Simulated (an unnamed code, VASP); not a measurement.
## One calculation of TiO2, two programs

Contents of INCAR:

```
ALGO     = Normal         # electronic algorithm
EDIFF    = 1E-6           # SCF threshold, eV
ENCUT    = 520            # plane-wave cutoff, eV
GGA      = PE             # functional
ISIF     = 2              # what is computed and relaxed
ISMEAR   = 0              # smearing method
LASPH    = True           # aspherical terms in the spheres
LCHARG   = True           # write CHGCAR
LDAU     = True           # DFT+U
LDAUJ    = 0 0          
LDAUL    = 2 -1           # shell
LDAUPRINT= 1            
LDAUTYPE = 2            
LDAUU    = 4 0            # U, eV
LELF     = True           # ELF
LMAXMIX  = 4              # l up to which the mixer works
LREAL    = False          # projectors in reciprocal space
LVHAR    = True         
LWAVE    = False          # write WAVECAR
NBANDS   = 33             # bands
NELM     = 150            # most SCF steps
PREC     = Accurate       # precision mode
SIGMA    = 0.05           # smearing width, eV
```

Contents of KPOINTS:

```
k-points
0
Gamma
  6 6 10
```

Contents of POSCAR:

```
TiO2
1.0
    4.6403824120      0.0000000000      0.0000000000
    0.0000000000      4.6403824120      0.0000000000
    0.0000000000      0.0000000000      3.0063836717
Ti O
2 4
Direct
   -0.0646498442      0.0000000000     -0.0997876628
    0.5000000000      0.5000000000      0.5000000000
    0.3056475955      0.3056475955      0.0000000000
    0.1943524045      0.8056475955      0.5000000000
    0.6943524045      0.6943524045      0.0000000000
    0.8056475955      0.1943524045      0.5000000000
```

Input for the unnamed code:

```yaml
crystal:
  lattice:
    - [4.640382412, 0.0, 0.0]
    - [0.0, 4.640382412, 0.0]
    - [0.0, 0.0, 3.0063836717]
  atoms:
    - { symbol: Ti, position: [-0.0646498442, 0.0, -0.0997876628] }
    - { symbol: Ti, position: [0.5, 0.5, 0.5] }
    - { symbol: O, position: [0.3056475955, 0.3056475955, 0.0] }
    - { symbol: O, position: [0.1943524045, 0.8056475955, 0.5] }
    - { symbol: O, position: [0.6943524045, 0.6943524045, 0.0] }
    - { symbol: O, position: [0.8056475955, 0.1943524045, 0.5] }
basis:
  ecutwfc: 420
kpoints:
  mp_grid: { grid: [6, 6, 10] }
hamiltonian:
  xc: pbe
  hubbard: { sites: [{ species: Ti, l: d, u_eff: 4.0 }] }
scf:
  occupations: { method: gaussian, width: 0.05 }
output:
  forces: true
  stress: true
  eigenvalues: true
```

Alike in both runs: task single point; functional PBE; k mesh 6 × 6 × 10; occupations gaussian, width 0.05 eV; no spin polarisation; Hubbard terms Ti d U = 4.0 eV.

```csv
,VASP,unnamed code
version,VASP 6.6.1,unnamed code
potentials or method,"VASP PAW PBE potentials, release 64 (Ti_sv, O)","scalar-relativistic, plane waves, PAW"
plane-wave cutoff (eV),520,420
valence electrons in the cell,48,48
```

```tsv
	VASP	unnamed code	unnamed code less VASP
gap on the k mesh at the Fermi level (eV)	2.14	2.09	-0.053
least direct gap on the mesh (eV)	2.22	2.21	-0.020
pressure (GPa)	16.4	11.5	-4.86
traceless stress, the component that is largest in VASP (GPa)	-14.13	-12.54	+1.586
rms of the force components (eV/Å)	3.134	2.803	-0.3303
```

The programs project onto different local orbitals, so the same U acts differently, and such runs can settle in different states. Atom by atom the forces differ by 0.392 eV/Å (rms over components).

Time and hardware:

- unnamed code: 59 s of wall time on 2 threads of an Intel Xeon at 2.5 GHz (Skylake/Cascade Lake), started by `dft run input.yaml --threads 2 --pin off --max-ram 5120MiB --backend cpu --events-out ev --progress --plain --runs-dir out`.

Each run was timed once on a shared host, so it is rough. A time includes anything else that the run computed. The unnamed code was a development build. These times show the scale of the cost.
